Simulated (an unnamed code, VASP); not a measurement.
# AlN in VASP and in the unnamed code

```
Al N
1.0
     5.01352    0.00000    0.00000
     0.00000    5.42294    0.00000
     0.00000    0.00000   18.69640
Al N
8 8
Direct
  0.98444 0.63500 0.38559
  0.48444 0.36500 0.38559
  0.00630 0.16309 0.45472
  0.50630 0.83691 0.45472
  0.00630 0.66309 0.54528
  0.50630 0.33691 0.54528
  0.98444 0.13500 0.61441
  0.48444 0.86500 0.61441
  0.63022 0.66729 0.37499
  0.13022 0.33271 0.37499
  0.62504 0.16789 0.45804
  0.12504 0.83211 0.45804
  0.62504 0.66789 0.54196
  0.12504 0.33211 0.54196
  0.63022 0.16729 0.62501
  0.13022 0.83271 0.62501
```

Alike in both runs: functional PBE; k mesh 6 × 6 × 1; occupations gaussian, width 0.03 eV; no spin polarisation.

The unnamed code relaxed the structure, and its values are those at the end. VASP's run is a single point on that final structure, the one shown.

|  | VASP | unnamed code |
| --- | --- | --- |
| version | VASP 6.6.1 | unnamed code |
| potentials or method | VASP PAW PBE potentials, release 64 (Al, N) | scalar-relativistic, plane waves, PAW |
| plane-wave cutoff (eV) | 520 | 600 |
| valence electrons in the cell | 64 | 64 |

VASP gave:

- gap on the k mesh at the Fermi level (eV): 2.76
- least direct gap on the mesh (eV): 2.76
- rms of the force components (eV/Å): 0.004

Question: Which values does the unnamed code return?

Answer: gap on the k mesh at the Fermi level (eV): 2.77; least direct gap on the mesh (eV): 2.77; rms of the force components (eV/Å): 0.001.

Time and hardware:

|  | VASP | unnamed code |
| --- | --- | --- |
| wall time | not given | 111 s |
| run on | 1 core | 2 threads |
| processor | virtual AMD Turin | AMD EPYC 7R13 (Zen 3) |
| GPUs | none | 1 NVIDIA H100 GPU |
| launch command | `mpirun -np 1 vasp_std > vasp.out` | not recorded |

Each run was timed once on a host shared with other jobs, which can slow it. The unnamed code's time covers its whole relaxation, of 6 steps. The unnamed code was a development build. These times show the scale of the cost.
